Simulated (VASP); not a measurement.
# TiN (Fm-3m) in VASP: notebook, part 2 of 2

VASP 6.6.1. Earlier steps stand in the parts before.

**3. Single point, LDA (9.62 Å³/atom)**

This run uses another cell than the first one, of 9.62 Å³/atom.

INCAR

```
PREC = Accurate ; ENCUT = 600
EDIFF = 1E-6 ; ISMEAR = 0
SIGMA = 0.1 ; LREAL = F
LASPH = T ; NELM = 120
ALGO = Normal ; ISIF = 2
LWAVE = F ; LCHARG = F
NBANDS = 16 ; GGA_COMPAT = F
```

KPOINTS

```
Automatic mesh
0
Gamma
  18 18 18
```

POSCAR

```
TiN
1.0
    0.0000000000      2.1267959551      2.1267959551
    2.1267959551      0.0000000000      2.1267959551
    2.1267959551      2.1267959551      0.0000000000
Ti N
1 1
Direct
    0.0000000000      0.0000000000      0.0000000000
    0.5000000000      0.5000000000      0.5000000000
```

Potentials or basis: VASP PAW LDA potentials, release 64 (Ti_sv, N).

Started as:

```bash
> cat potpaw_LDA.64/Ti_sv/POTCAR potpaw_LDA.64/N/POTCAR > POTCAR
> mpirun -np 1 vasp_std > vasp.out
```

OUTCAR:

```text
PREC = Accurate
   ENCUT = 600
   EDIFF = 1E-6
   ISMEAR = 0
   LREAL = F
   LASPH = T
   NELM = 120
   ISIF = 2

 ion  position               nearest neighbor table
   1  0.000  0.000  0.000-   2 2.13   2 2.13   2 2.13   2 2.13   2 2.13   2 2.13
   2  0.500  0.500  0.500-   1 2.13   1 2.13   1 2.13   1 2.13   1 2.13   1 2.13

  LATTYP: Found a face centered cubic cell.
 ALAT       =     4.2535919102

  Lattice vectors:

 A1 = (   0.0000000000,   2.1267959551,   2.1267959551)
 A2 = (   2.1267959551,   0.0000000000,   2.1267959551)
 A3 = (   2.1267959551,   2.1267959551,   0.0000000000)

Analysis of symmetry for initial positions (statically):
=====================================================================
 Subroutine PRICEL returns:
 Original cell was already a primitive cell.

 Routine SETGRP: Setting up the symmetry group for a
 face centered cubic supercell.

 Subroutine GETGRP returns: Found 48 space group operations
 (whereof 48 operations were pure point group operations)
 out of a pool of 48 trial point group operations.

The static configuration has the point symmetry O_h .

Analysis of symmetry for dynamics (positions and initial velocities):
[... 158 lines left out ...]

 E-fermi :  11.0495     XC(G=0): -13.3263

 val. band max:       11.0157980693   @ k =   0.5000   0.2222   0.0000
 cond. band min:      11.0536612641   @ k =   0.1111   0.0556   0.0000
 fundamental gap:      0.0378631949
 Fermi energy:        11.0495007104

 k-point     1 :       0.0000    0.0000    0.0000
  band No.  band energies     occupation
      1     -46.0939      2.00000
      2     -22.4579      2.00000
      3     -22.4579      2.00000
      4     -22.4579      2.00000
      5      -5.7200      2.00000
      6       9.0733      2.00000
[... 433 lines left out ...]
      3     -22.5064      2.00000
      4     -22.4764      2.00000
      5      -4.6741      2.00000
      6       5.6664      2.00000
[... 8 lines left out ...]
     15      23.9618      0.00000
     16      27.9852      0.00000

 [... further k-points ...]

------------------------ aborting loop because EDIFF is reached ----------------------------------------

  FORCE on cell =-STRESS in cart. coord.  units (eV):
  Direction    XX          YY          ZZ          XY          YZ          ZX
  --------------------------------------------------------------------------------------
  -------------------------------------------------------------------------------------
  Total       -1.8816843     -1.8816843     -1.8816843      0.0000000      0.0000000      0.0000000
  in kB     -156.6931035   -156.6931035   -156.6931035      0.0000000      0.0000000      0.0000000
  external PRESSURE =    -156.6931035 kB  Pullay stress =       0.0000000 kB

 VOLUME and BASIS-vectors are now :
 -----------------------------------------------------------------------------
  energy-cutoff  :      600.00
  volume of cell :       19.24
      direct lattice vectors                 reciprocal lattice vectors
     0.000000000  2.126795955  2.126795955    -0.235095425  0.235095425  0.235095425
     2.126795955  0.000000000  2.126795955     0.235095425 -0.235095425  0.235095425
     2.126795955  2.126795955  0.000000000     0.235095425  0.235095425 -0.235095425

 POSITION                                       TOTAL-FORCE (eV/Angst)
 -----------------------------------------------------------------------------------
      0.00000      0.00000      0.00000         0.000000      0.000000     -0.000000
      2.12680      2.12680      2.12680        -0.000000      0.000000      0.000000
 -----------------------------------------------------------------------------------
    total drift:                                0.000000     -0.000000     -0.000000

  FREE ENERGIE OF THE ION-ELECTRON SYSTEM (eV)
  ---------------------------------------------------
  free  energy   TOTEN  =       -21.6224976637 eV

  energy  without entropy=      -21.6182757109  energy(sigma->0) =      -21.62038669
```

stdout:

```text
POSCAR found type information on POSCAR TiN
 POSCAR found :  2 types and       2 ions
 scaLAPACK will be used
 LDA part: xc-table for (Slater(with rela. corr.)+CA(PZ))
 , standard interpolation
 POSCAR, INCAR and KPOINTS ok, starting setup
 FFT: planning ... GRIDC
 FFT: planning ... GRID_SOFT
 FFT: planning ... GRID
 WAVECAR not read
 entering main loop
```

It took 51 s on 1 thread of Intel Xeon 8481C, shared host; peak memory 0.18 GiB.

Results:

```
Free energy            : -21.6225 eV
Pressure               : -15.7 GPa
Band gap on the k mesh : zero (an odd number of electrons rules out a gap without spin polarisation)
```

Levels at points of the mesh, in eV from the Fermi level:
| k point | band 6 | band 7 | band 8 | band 9 | band 10 | band 11 | band 12 | band 13 |
| --- | --- | --- | --- | --- | --- | --- | --- | --- |
| (0.00, 0.00, 0.00) | -1.98 | -1.98 | -1.98 | -0.63 | -0.63 | -0.63 | 0.55 | 0.55 |
| (0.50, 0.00, 0.00) | -7.99 | -5.42 | -5.42 | 1.67 | 1.67 | 2.34 | 5.69 | 5.69 |
| (0.50, 0.50, 0.00) | -5.74 | -3.16 | -3.16 | -3.05 | 1.61 | 2.37 | 2.37 | 3.62 |

Caveat: the cell stands under tension; an odd number of electrons without spin polarisation forces a metal; a magnetic or distorted state may lie lower.

**4. Single point, LDA**

This run uses another cell than the first one, of 9.08 Å³/atom.

INCAR

```
PREC = Accurate
ENCUT = 600
EDIFF = 1E-6
ISMEAR = 0
SIGMA = 0.1
LREAL = False
LASPH = True
NELM = 120
ALGO = Normal
ISIF = 2
LWAVE = False
LCHARG = False
NBANDS = 16
GGA_COMPAT = False
```

KPOINTS is that of step 3.

POSCAR

```
TiN
1.0
    0.0000000000      2.0858858464      2.0858858464
    2.0858858464      0.0000000000      2.0858858464
    2.0858858464      2.0858858464      0.0000000000
Ti N
1 1
Direct
    0.0000000000      0.0000000000      0.0000000000
    0.5000000000      0.5000000000      0.5000000000
```

Started as:

```bash
> cat potpaw_LDA.64/Ti_sv/POTCAR potpaw_LDA.64/N/POTCAR > POTCAR
> mpirun -np 1 vasp_std > vasp.out
```

Wall time 39 s (1 thread of Intel Xeon 8481C, shared host); peak memory 0.18 GiB.

Results (log left out):

* Free energy: -21.6736 eV
* Pressure: 1.0 GPa
* Band gap on the k mesh: zero (an odd number of electrons rules out a gap without spin polarisation)

Levels at points of the mesh, in eV from the Fermi level:
```tsv
k point	band 7	band 8	band 9	band 10	band 11	band 12
(0.00, 0.00, 0.00)	-2.05	-2.05	-0.68	-0.68	-0.68	0.61
(0.50, 0.00, 0.00)	-5.73	-5.73	1.83	1.83	2.57	6.16
(0.50, 0.50, 0.00)	-3.32	-3.24	-3.24	1.77	2.60	2.60
```

Caveat: an odd number of electrons without spin polarisation forces a metal; a magnetic or distorted state may lie lower.

**5. Summary**

```csv
cell,gap on the mesh (eV),pressure (GPa)
"a = 2.979 Å, angles 60.0°, 2 atoms",none,-8.0
"a = 3.008 Å, angles 60.0°, 2 atoms",none,-15.7
"a = 2.950 Å, angles 60.0°, 2 atoms",none,1.0
```

Alike in all rows: task single point; level LDA; potentials or basis VASP PAW LDA potentials, release 64 (Ti_sv, N); no spin polarisation; k mesh 18 × 18 × 18; cutoff (eV) 600; smearing gaussian 0.1 eV.

Caveats: an odd number of electrons without spin polarisation forces a metal; a magnetic or distorted state may lie lower; the cell stands under tension (at least some runs).

Absolute energies hang on the potentials; compare differences alone.

The gap in the log of VASP goes by the Fermi energy; the results here count the filled bands.